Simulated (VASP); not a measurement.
# Ni (Fm-3m) in VASP: further runs

Ni is run at these levels: PBE, LDA, PBEsol; tasks: single point.

All numbers are computed with VASP 6.6.1; they aren't measurements. Logs are shortened: lines on timing, memory, paths and dates and some standing lists are left out, and cuts for length are marked.

## 1. The cell of the first run

It takes space group Fm-3m (No. 225, cubic). The conventional cell has a = 3.519 Å, b = 3.519 Å, c = 3.519 Å, α = 90.00°, β = 90.00°, γ = 90.00°. Ni (site symmetry m-3m) has 12 Ni at 2.49 Å within 3.3 Å.

## 2. Single point, PBE

The input, INCAR:

```
PREC = Accurate ; ENCUT = 520
EDIFF = 1E-6 ; ISMEAR = -1
SIGMA = 0.08 ; LREAL = F
LASPH = T ; NELM = 100
ALGO = Normal ; ISIF = 2
LWAVE = F ; LCHARG = F
GGA = PE ; NBANDS = 11
```

The input, KPOINTS:

```
regular mesh
0
Gamma
  18 18 18
```

The input, POSCAR:

```
Ni
1.0
    0.0000000000      1.7596086113      1.7596086113
    1.7596086113      0.0000000000      1.7596086113
    1.7596086113      1.7596086113      0.0000000000
Ni
1
Direct
    0.0000000000      0.0000000000      0.0000000000
```

Potentials or basis: VASP PAW PBE potentials, release 64 (Ni).

The run is started by

```
> cat potpaw_PBE.64/Ni/POTCAR > POTCAR
> mpirun -np 1 vasp_std > vasp.out
```

OUTCAR:

```text
PREC = Accurate
   ENCUT = 520
   EDIFF = 1E-6
   ISMEAR = -1
   LREAL = F
   LASPH = T
   NELM = 100
   ISIF = 2
   GGA = PE

 ion  position               nearest neighbor table
   1  0.000  0.000  0.000-

  LATTYP: Found a face centered cubic cell.
 ALAT       =     3.5192172226

  Lattice vectors:

 A1 = (   0.0000000000,   1.7596086113,   1.7596086113)
 A2 = (   1.7596086113,   0.0000000000,   1.7596086113)
 A3 = (   1.7596086113,   1.7596086113,   0.0000000000)

Analysis of symmetry for initial positions (statically):
=====================================================================
 Subroutine PRICEL returns:
 Original cell was already a primitive cell.

 Routine SETGRP: Setting up the symmetry group for a
 face centered cubic supercell.

 Subroutine GETGRP returns: Found 48 space group operations
 (whereof 48 operations were pure point group operations)
 out of a pool of 48 trial point group operations.

The static configuration has the point symmetry O_h .

Analysis of symmetry for dynamics (positions and initial velocities):
=====================================================================
 Subroutine PRICEL returns:
 Original cell was already a primitive cell.

 Routine SETGRP: Setting up the symmetry group for a
 face centered cubic supercell.

 Subroutine GETGRP returns: Found 48 space group operations
 (whereof 48 operations were pure point group operations)
 out of a pool of 48 trial point group operations.

The dynamic configuration has the point symmetry O_h .

 Subroutine INISYM returns: Found 48 space group operations
 (whereof 48 operations are pure point group operations),
 and found     1 'primitive' translations

----------------------------------------------------------------------------------------

                                     Primitive cell

  volume of cell :      10.8963

  direct lattice vectors                    reciprocal lattice vectors
     0.000000000  1.759608611  1.759608611    -0.284154099  0.284154099  0.284154099
     1.759608611  0.000000000  1.759608611     0.284154099 -0.284154099  0.284154099
     1.759608611  1.759608611  0.000000000     0.284154099  0.284154099 -0.284154099

  length of vectors
     2.488462363  2.488462363  2.488462363     0.492169337  0.492169337  0.492169337

  position of ions in fractional coordinates (direct lattice)
     0.000000000  0.000000000  0.000000000

  ion indices of the primitive-cell ions
   primitive index   ion index
                 1           1

----------------------------------------------------------------------------------------

 KPOINTS: regular mesh

Automatic generation of k-mesh.
 Grid dimensions read from file:
 generate k-points for:   18   18   18

 Generating k-lattice:

  Cartesian coordinates                     Fractional coordinates (reciprocal lattice)
    -0.015786339  0.015786339  0.015786339     0.055555556  0.000000000  0.000000000
     0.015786339 -0.015786339  0.015786339     0.000000000  0.055555556  0.000000000
     0.015786339  0.015786339 -0.015786339     0.000000000  0.000000000  0.055555556

  Length of vectors
     0.027342741  0.027342741  0.027342741

  Shift w.r.t. Gamma in fractional coordinates (k-lattice)
     0.000000000  0.000000000  0.000000000

 Subroutine IBZKPT returns following result:
 ===========================================

 Found    195 irreducible k-points:

 Following reciprocal coordinates:
            Coordinates               Weight
  0.000000  0.000000  0.000000      1.000000
  0.055556  0.000000  0.000000      8.000000
  0.111111  0.000000  0.000000      8.000000
  0.166667  0.000000  0.000000      8.000000
  0.222222  0.000000  0.000000      8.000000
  0.277778  0.000000  0.000000      8.000000
[... 16 lines left out ...]
 -0.277778  0.055556  0.000000     24.000000
 -0.222222  0.055556  0.000000     24.000000
 [... further k-points ...]
   k-points           NKPTS =    195   k-points in BZ     NKDIM =    195   number of bands    NBANDS=     11
   number of dos      NEDOS =    301   number of ions     NIONS =      1
   total plane-waves  NPLWV =   8000
   dimension x,y,z NGX =    20 NGY =   20 NGZ =   20
   dimension x,y,z NGXF=    40 NGYF=   40 NGZF=   40
   ions per type =               1
   NGX,Y,Z   is equivalent  to a cutoff of  13.36, 13.36, 13.36 a.u.
   NGXF,Y,Z  is equivalent  to a cutoff of  26.72, 26.72, 26.72 a.u.
 SYSTEM =  unknown system
   PREC   = accura    normal or accurate (medium, high low for compatibility)
   ISTART =      0    job   : 0-new  1-cont  2-samecut
   ICHARG =      2    charge: 1-file 2-atom 10-const
   ISPIN  =      1    spin polarized calculation?
   LNONCOLLINEAR =      F non collinear calculations
   LSORBIT =      F    spin-orbit coupling
   LASPH  =      T    aspherical Exc in radial PAW
   ENCUT  =  520.0 eV  38.22 Ry    6.18 a.u.   4.63  4.63  4.63*2*pi/ulx,y,z
   NELM   =    100;   NELMIN=  2; NELMDL= -5     # of ELM steps
   EDIFF  = 0.1E-05   stopping-criterion for ELM
   LREAL  =      F    real-space projection
   EDIFFG = 0.1E-04   stopping-criterion for IOM
   NSW    =      0    number of steps for IOM
   IBRION =     -1    ionic relax: 0-MD 1-quasi-New 2-CG
   NFREE  =      0    steps in history (QN), initial steepest desc. (CG)
   ISIF   =      2    stress and relaxation
   ISYM   =      2    0-nonsym 1-usesym 2-fastsym
   POTIM  = 0.5000    time-step for ionic-motion
   TEBEG  =    0.0;   TEEND  =   0.0 temperature during run
   PSTRESS=    0.0 pullay stress
   NELECT =      10.0000    total number of electrons
   NUPDOWN=      -1.0000    fix difference up-down
   EMIN   =  10.00;   EMAX   =-10.00  energy-range for DOS
   EFERMI =   0.00;   METHOD = LEGACY
   ISMEAR =    -1;   SIGMA  =   0.08  broadening in eV -4-tet -1-fermi 0-gaus
   EFERMI_NEDOS =   21; number of points for ismear=-14 and -15
   IALGO  =     38    algorithm
   IMIX   =      4    mixing-type and parameters
     AMIX     =   0.40;   BMIX     =  1.00
     AMIX_MAG =   1.60;   BMIX_MAG =  1.00
  volume/ion in A,a.u.               =      10.90        73.53
  Fermi-wavevector in a.u.,A,eV,Ry     =   1.590922  3.006406 34.436771  2.531031
  Thomas-Fermi vector in A             =   2.689542
   LORBIT       =      0    0 simple, 1 ext, 2 COOP (PROOUT), +10 PAW based schemes
   GGA     = PE    functional components
   LHFCALC =     F    Hartree Fock is set to
   AEXX    =    0.0000 exact exchange contribution
   IVDW    =     0    specifies the selected vdW correction
   LEPSILON=     F    determine dielectric tensor
   LRPA    =     F    only Hartree local field effects (RPA)
 non-spin polarized calculation
  energy-cutoff  :      520.00
  volume of cell :       10.90
 maximum number of plane-waves:       304
   NGX =  9   NGY =  9   NGZ =  9

 number of electron      10.0000009 magnetization

 Free energy of the ion-electron system (eV)
  ---------------------------------------------------
  ext. energy  EPLUGINS =         0.00000000
  ---------------------------------------------------
  free energy    TOTEN  =        -5.44852677 eV

  energy without entropy =       -5.38687323  energy(sigma->0) =       -5.41770000

 E-fermi :   9.1847     XC(G=0): -13.2448

 val. band max:        9.1801695034   @ k =   0.5000   0.1667   0.0000
 cond. band min:       9.1856012696   @ k =   0.4444   0.2222   0.0000
 fundamental gap:      0.0054317662
 Fermi energy:         9.1846782107

 k-point     1 :       0.0000    0.0000    0.0000
  band No.  band energies     occupation
      1       0.3378      2.00000
      2       7.3255      2.00000
      3       7.3255      2.00000
      4       7.3255      2.00000
      5       8.4181      1.99986
      6       8.4181      1.99986
      7      32.9844      0.00000
      8      36.9057      0.00000
      9      36.9057      0.00000
     10      36.9057      0.00000
     11      39.9051      0.00000

 k-point     2 :       0.0556    0.0000    0.0000
  band No.  band energies     occupation
      1       0.4586      2.00000
      2       7.2922      2.00000
      3       7.3531      2.00000
      4       7.3531      2.00000
      5       8.4062      1.99988
      6       8.4062      1.99988
      7      32.6232      0.00000
      8      35.3503      0.00000
      9      36.6212      0.00000
     10      36.6212      0.00000
     11      40.3265      0.00000

 k-point     3 :       0.1111    0.0000    0.0000
  band No.  band energies     occupation
      1       0.8161      2.00000
      2       7.2015      2.00000
      3       7.4249      2.00000
      4       7.4249      2.00000
      5       8.3810      1.99991
      6       8.3810      1.99991
      7      30.8127      0.00000
      8      34.1572      0.00000
      9      36.0531      0.00000
     10      36.0531      0.00000
     11      41.0169      0.00000

 k-point     4 :       0.1667    0.0000    0.0000
  band No.  band energies     occupation
      1       1.3935      2.00000
      2       7.0802      2.00000
      3       7.5044      2.00000
      4       7.5044      2.00000
      5       8.3777      1.99992
      6       8.3777      1.99992
      7      28.0585      0.00000
      8      33.7495      0.00000
      9      35.4841      0.00000
     10      35.4841      0.00000
     11      40.9700      0.00000
[... 239 lines left out ...]
 k-point    22 :      -0.3333    0.0556    0.0000
  band No.  band energies     occupation
      1       4.1647      2.00000
      2       7.2278      2.00000
      3       7.3699      2.00000
      4       7.4367      2.00000
      5       8.7490      1.99141
      6       9.1147      1.41155
      7      19.2335      0.00000
      8      30.8172      0.00000
      9      33.5041      0.00000
     10      35.5811      0.00000
     11      37.3226      0.00000

 k-point    23 :      -0.2778    0.0556    0.0000
  band No.  band energies     occupation
      1       3.4062      2.00000
      2       6.9415      2.00000
      3       7.4577      2.00000
      4       7.5194      2.00000
      5       8.5266      1.99946
      6       8.8701      1.96158
      7      21.6979      0.00000
      8      31.0303      0.00000
      9      34.1084      0.00000
     10      36.4095      0.00000
     11      37.9182      0.00000

 k-point    24 :      -0.2222    0.0556    0.0000
  band No.  band energies     occupation
      1       2.5341      2.00000
      2       6.9095      2.00000
      3       7.5245      2.00000
      4       7.5782      2.00000
      5       8.3419      1.99995
      6       8.6623      1.99709
      7      24.3745      0.00000
      8      31.3689      0.00000
      9      34.7810      0.00000
     10      36.8372      0.00000
     11      39.2072      0.00000

 [... further k-points ...]

------------------------ aborting loop because EDIFF is reached ----------------------------------------

  FORCE on cell =-STRESS in cart. coord.  units (eV):
  Direction    XX          YY          ZZ          XY          YZ          ZX
  --------------------------------------------------------------------------------------
  -------------------------------------------------------------------------------------
  Total       -0.0615570     -0.0615570     -0.0615570      0.0000000     -0.0000000     -0.0000000
  in kB       -9.0512794     -9.0512794     -9.0512794      0.0000000     -0.0000000     -0.0000000
  external PRESSURE =      -9.0512794 kB  Pullay stress =       0.0000000 kB

 VOLUME and BASIS-vectors are now :
 -----------------------------------------------------------------------------
  energy-cutoff  :      520.00
  volume of cell :       10.90
      direct lattice vectors                 reciprocal lattice vectors
     0.000000000  1.759608611  1.759608611    -0.284154099  0.284154099  0.284154099
     1.759608611  0.000000000  1.759608611     0.284154099 -0.284154099  0.284154099
     1.759608611  1.759608611  0.000000000     0.284154099  0.284154099 -0.284154099

 POSITION                                       TOTAL-FORCE (eV/Angst)
 -----------------------------------------------------------------------------------
      0.00000      0.00000      0.00000        -0.000000      0.000000      0.000000
 -----------------------------------------------------------------------------------
    total drift:                                0.000000      0.000000      0.000000

  FREE ENERGIE OF THE ION-ELECTRON SYSTEM (eV)
  ---------------------------------------------------
  free  energy   TOTEN  =        -5.4485267731 eV

  energy  without entropy=       -5.3868732324  energy(sigma->0) =       -5.41770000
```

It took 23 s on 1 thread of Intel Xeon Platinum 8259CL at 2.50GHz (Skylake/Cascade Lake), shared host; peak memory 0.14 GiB.

What came out:

| Property | Result |
| --- | --- |
| Free energy | -5.4485 eV |
| Pressure | -0.9 GPa |
| Band gap on the k mesh | zero (bands 5 and 6 overlap by 0.96 eV) |

Levels at points of the mesh, in eV from the Fermi level:
| k point | band 1 | band 2 | band 3 | band 4 | band 5 | band 6 | band 7 | band 8 | band 9 | band 10 |
| --- | --- | --- | --- | --- | --- | --- | --- | --- | --- | --- |
| (0.00, 0.00, 0.00) | -8.85 | -1.86 | -1.86 | -1.86 | -0.77 | -0.77 | 23.80 | 27.72 | 27.72 | 27.72 |
| (0.50, 0.00, 0.00) | -4.42 | -1.91 | -1.91 | -0.15 | -0.03 | -0.03 | 6.04 | 22.30 | 24.86 | 24.86 |
| (0.50, 0.50, 0.00) | -4.28 | -3.69 | -0.05 | 0.15 | 0.15 | 2.60 | 9.51 | 14.99 | 14.99 | 19.97 |

Caveat: the run has no spin polarisation. Spin polarisation is off, so any magnetic state and its effect on volume and gap are missing.

## 3. Single point, LDA, collinear spin, ferromagnetic start

The input, INCAR:

```
PREC = Accurate
ENCUT = 520
EDIFF = 1E-7
ISMEAR = -1
SIGMA = 0.08
LREAL = F
LASPH = T
NELM = 150
ALGO = Normal
ISIF = 2
LWAVE = F
LCHARG = T
ISPIN = 2
MAGMOM = 1.5
LORBIT = 11
LMAXMIX = 4
GGA = CA
LELF = T
LVHAR = T
NBANDS = 15
```

KPOINTS is that of step 2.

POSCAR is that of step 2.

Potentials or basis: VASP PAW LDA potentials, release 64 (Ni).

The run is started by

```
> cat potpaw_LDA.64/Ni/POTCAR > POTCAR
> mpirun -np 1 vasp_std > vasp.out
```

It took 91 s on 1 thread of Intel Xeon Platinum 8259CL at 2.50GHz (Skylake/Cascade Lake), shared host; peak memory 0.15 GiB.

The run converged. Its results:

| Item | Value |
| --- | --- |
| Free energy | -6.5485 eV |
| Pressure | -16.9 GPa |
| Net moment | 0.59 μB per cell |
| Site moments | Ni +0.60 μB |
| Valence electrons inside the program's atomic spheres | Ni 9.32 |

Levels at points of the mesh, in eV from the Fermi level:
Spin up:
```csv
k point,band 1,band 2,band 3,band 4,band 5,band 6,band 7,band 8,band 9,band 10
"(0.00, 0.00, 0.00)",-8.96,-2.32,-2.32,-2.32,-1.18,-1.18,23.79,27.52,27.52,27.52
"(0.50, 0.00, 0.00)",-4.76,-2.33,-2.33,-0.49,-0.49,-0.24,5.72,22.31,24.55,24.55
"(0.50, 0.50, 0.00)",-4.58,-4.10,-0.46,-0.34,-0.34,2.47,9.28,14.77,14.77,19.81
```
Spin down:
```tsv
k point	band 2	band 3	band 4	band 5	band 6	band 7	band 8	band 9
(0.00, 0.00, 0.00)	-1.72	-1.72	-1.72	-0.62	-0.62	23.77	27.57	27.57
(0.50, 0.00, 0.00)	-1.78	-1.78	-0.21	0.15	0.15	6.09	22.28	24.66
(0.50, 0.50, 0.00)	-3.60	0.12	0.35	0.35	2.51	9.55	14.84	14.84
```

Caveat: the cell stands under tension.

## 4. Single point, PBEsol, collinear spin, ferromagnetic start

The input, INCAR:

```
PREC     = Accurate       # precision mode
ENCUT    = 520            # plane-wave cutoff, eV
EDIFF    = 1E-7           # SCF threshold, eV
ISMEAR   = -1             # smearing method
SIGMA    = 0.08           # smearing width, eV
LREAL    = False          # projectors in reciprocal space
LASPH    = True           # aspherical terms in the spheres
NELM     = 150            # most SCF steps
ALGO     = Normal         # electronic algorithm
ISIF     = 2              # what is computed and relaxed
LWAVE    = False          # write WAVECAR
LCHARG   = True           # write CHGCAR
ISPIN    = 2              # spin polarisation
MAGMOM   = 1.5            # initial moments
LORBIT   = 11             # projections on sites
LMAXMIX  = 4              # l up to which the mixer works
GGA      = PS             # functional
LELF     = True           # ELF
LVHAR    = True         
NBANDS   = 15             # bands
```

KPOINTS is that of step 3.

POSCAR is that of step 3.

Potentials or basis: VASP PAW PBE potentials, release 64 (Ni).

The run is started by

```
> cat potpaw_PBE.64/Ni/POTCAR > POTCAR
> mpirun -np 1 vasp_std > vasp.out
```

Run time: 85 s. Hardware: 1 thread of Intel Xeon Platinum 8259CL at 2.50GHz (Skylake/Cascade Lake), shared host; peak memory 0.17 GiB.

Results (log left out):

```yaml
Free_energy: -6.1378 eV
Pressure: -9.6 GPa
Net_moment: 0.62 μB per cell
Site_moments: Ni +0.62 μB
Valence_electrons_inside_the_program's_atomic_spheres: Ni 9.31
```

Levels at points of the mesh, in eV from the Fermi level:
Spin up:
| k point | band 3 | band 4 | band 5 | band 6 | band 7 | band 8 |
| --- | --- | --- | --- | --- | --- | --- |
| (0.00, 0.00, 0.00) | -2.40 | -2.40 | -1.24 | -1.24 | 23.69 | 27.52 |
| (0.50, 0.00, 0.00) | -2.39 | -0.57 | -0.57 | -0.33 | 5.65 | 22.19 |
| (0.50, 0.50, 0.00) | -0.53 | -0.43 | -0.43 | 2.40 | 9.19 | 14.76 |
Spin down:
| k point | band 2 | band 3 | band 4 | band 5 | band 6 | band 7 | band 8 | band 9 |
| --- | --- | --- | --- | --- | --- | --- | --- | --- |
| (0.00, 0.00, 0.00) | -1.70 | -1.70 | -1.70 | -0.63 | -0.63 | 23.58 | 27.52 | 27.52 |
| (0.50, 0.00, 0.00) | -1.78 | -1.78 | -0.36 | 0.16 | 0.16 | 6.06 | 22.08 | 24.68 |
| (0.50, 0.50, 0.00) | -3.59 | 0.10 | 0.37 | 0.37 | 2.39 | 9.45 | 14.79 | 14.79 |

Caveat: the cell stands under tension; the PAW data sets were made with another functional, which shifts forces and pressure a little.

## 5. Single point, PBE, collinear spin, ferromagnetic start

The input, INCAR:

```
SYSTEM = Ni
  ALGO = Normal
  EDIFF = 1E-6
  ENCUT = 520
  GGA = PE
  ISIF = 2
  ISMEAR = -1
  ISPIN = 2
  LASPH = .True.
  LCHARG = .False.
  LMAXMIX = 4
  LORBIT = 11
  LREAL = .False.
  LWAVE = .False.
  MAGMOM = 1.5
  NBANDS = 15
  NELM = 150
  PREC = Accurate
  SIGMA = 0.08
```

The input, KPOINTS:

```
k-points
0
Gamma
  18 18 18
  0 0 0
```

POSCAR is that of step 4.

The run is started by

```
> cat potpaw_PBE.64/Ni/POTCAR > POTCAR
> mpirun -np 1 vasp_std > vasp.out
```

Run time: 88 s. Hardware: 1 thread of Intel Xeon Platinum 8259CL at 2.50GHz (Skylake/Cascade Lake), shared host; peak memory 0.17 GiB.

The run converged. Its results:

- Free energy: -5.4892 eV
- Pressure: 0.0 GPa
- Net moment: 0.61 μB per cell
- Site moments: Ni +0.63 μB
- Valence electrons inside the program's atomic spheres: Ni 9.31

Levels at points of the mesh, in eV from the Fermi level:
Spin up:
| k point | band 1 | band 2 | band 3 | band 4 | band 5 | band 6 | band 7 | band 8 | band 9 | band 10 |
| --- | --- | --- | --- | --- | --- | --- | --- | --- | --- | --- |
| (0.00, 0.00, 0.00) | -8.99 | -2.41 | -2.41 | -2.41 | -1.24 | -1.24 | 23.72 | 27.57 | 27.57 | 27.57 |
| (0.50, 0.00, 0.00) | -4.81 | -2.39 | -2.39 | -0.59 | -0.59 | -0.28 | 5.67 | 22.21 | 24.66 | 24.66 |
| (0.50, 0.50, 0.00) | -4.63 | -4.17 | -0.54 | -0.45 | -0.45 | 2.45 | 9.22 | 14.82 | 14.82 | 19.72 |
Spin down:
```csv
k point,band 1,band 2,band 3,band 4,band 5,band 6,band 7,band 8,band 9,band 10
"(0.00, 0.00, 0.00)",-9.03,-1.68,-1.68,-1.68,-0.66,-0.66,23.56,27.55,27.55,27.55
"(0.50, 0.00, 0.00)",-4.39,-1.79,-1.79,-0.34,0.16,0.16,6.08,22.07,24.74,24.74
"(0.50, 0.50, 0.00)",-4.28,-3.57,0.07,0.39,0.39,2.42,9.46,14.83,14.83,19.88
```

## 6. The runs side by side

```csv
level,potentials or basis,spin,gap on the mesh (eV),pressure (GPa),moment (μB)
PBE,"VASP PAW PBE potentials, release 64 (Ni)",off,none,-0.9,-
LDA,"VASP PAW LDA potentials, release 64 (Ni)","collinear, ferromagnetic start",none,-16.9,0.59
PBEsol,"VASP PAW PBE potentials, release 64 (Ni)","collinear, ferromagnetic start",none,-9.6,0.62
PBE,"VASP PAW PBE potentials, release 64 (Ni)","collinear, ferromagnetic start",none,0.0,0.61
```

Alike in all rows: task single point; cell as given; k mesh 18 × 18 × 18; cutoff (eV) 520; smearing fermi-dirac 0.08 eV.

Caveats: the cell stands under tension (at least some runs); the PAW data sets were made with another functional, which shifts forces and pressure a little (at least some runs).

Absolute energies hang on the potentials; compare differences alone.
